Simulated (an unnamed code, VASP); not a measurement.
BP in VASP and in the unnamed code

File POSCAR:

```
BP
1.0
    0.0000000000      2.3343696949      2.3343696949
    2.3343696949      0.0000000000      2.3343696949
    2.3343696949      2.3343696949      0.0000000000
B P
1 1
Direct
    0.0000000000      0.0000000000      0.0000000000
    0.2500000000      0.2500000000      0.2500000000
```

File INCAR.step1:

```
PREC = Accurate
ENCUT = 550
ISMEAR = 0
SIGMA = 0.02
LREAL = False
LASPH = True
NELM = 120
NBANDS = 11
GGA = PE
ALGO = Normal
EDIFF = 1E-5
LWAVE = True
LCHARG = False
GGA_COMPAT = False
```

File INCAR.step2:

```
PREC = Accurate
ENCUT = 550
EDIFF = 1E-6
ISMEAR = 0
SIGMA = 0.02
LREAL = False
LASPH = True
NELM = 120
ALGO = Normal
ISIF = 2
LWAVE = False
LCHARG = False
METAGGA = R2SCAN
LMIXTAU = True
NBANDS = 11
ISTART = 1
GGA_COMPAT = False
```

File KPOINTS:

```
regular mesh
0
Gamma
  10 10 10
```

Input for the unnamed code:

```yaml
crystal:
  lattice:
    - [0.0, 2.3343696949, 2.3343696949]
    - [2.3343696949, 0.0, 2.3343696949]
    - [2.3343696949, 2.3343696949, 0.0]
  atoms:
    - { symbol: B, position: [0.0, 0.0, 0.0] }
    - { symbol: P, position: [0.25, 0.25, 0.25] }
basis:
  ecutwfc: 500
kpoints:
  mp_grid: { grid: [10, 10, 10] }
hamiltonian:
  xc: r2scan
scf:
  occupations: { method: gaussian, width: 0.02 }
output:
  forces: true
  stress: true
  eigenvalues: true
```

Alike in both runs: task single point; functional r2SCAN; k mesh 10 × 10 × 10; occupations gaussian, width 0.02 eV; no spin polarisation.

|  | VASP | unnamed code |
| --- | --- | --- |
| version | VASP 6.6.1 | unnamed code |
| potentials or method | VASP PAW PBE potentials, release 64 (B, P) | scalar-relativistic, plane waves, PAW |
| plane-wave cutoff (eV) | 550 | 500 |
| valence electrons in the cell | 8 | 8 |

The unnamed code gave:

```
gap on the k mesh at the Fermi level (eV) : 1.53
least direct gap on the mesh (eV)         : 3.49
pressure (GPa)                            : -12.4
```

Q: What did VASP give for the same quantities?

A: gap on the k mesh at the Fermi level (eV): 1.56; least direct gap on the mesh (eV): 3.53; pressure (GPa): -12.8.

VASP's potentials were made for PBE, not for r2SCAN. With one functional, cell and mesh, what is left measures potentials, basis and numerics.

Cost of the runs:

|  | VASP | unnamed code |
| --- | --- | --- |
| wall time | not given | 1.6 s |
| run on | 1 core | 1 thread |
| processor | Intel Xeon 8259CL | Intel Xeon at 2.3 GHz |
| launch command | `mpirun -np 1 vasp_std > vasp.out` | `dft run input.yaml --threads 1 --pin off --max-ram 3072MiB --backend cpu --events-out ev --progress --plain --runs-dir out` |

Each time is that of a single run on a shared host, so it is rough. A time includes anything else that the run computed. The unnamed code was a development build.
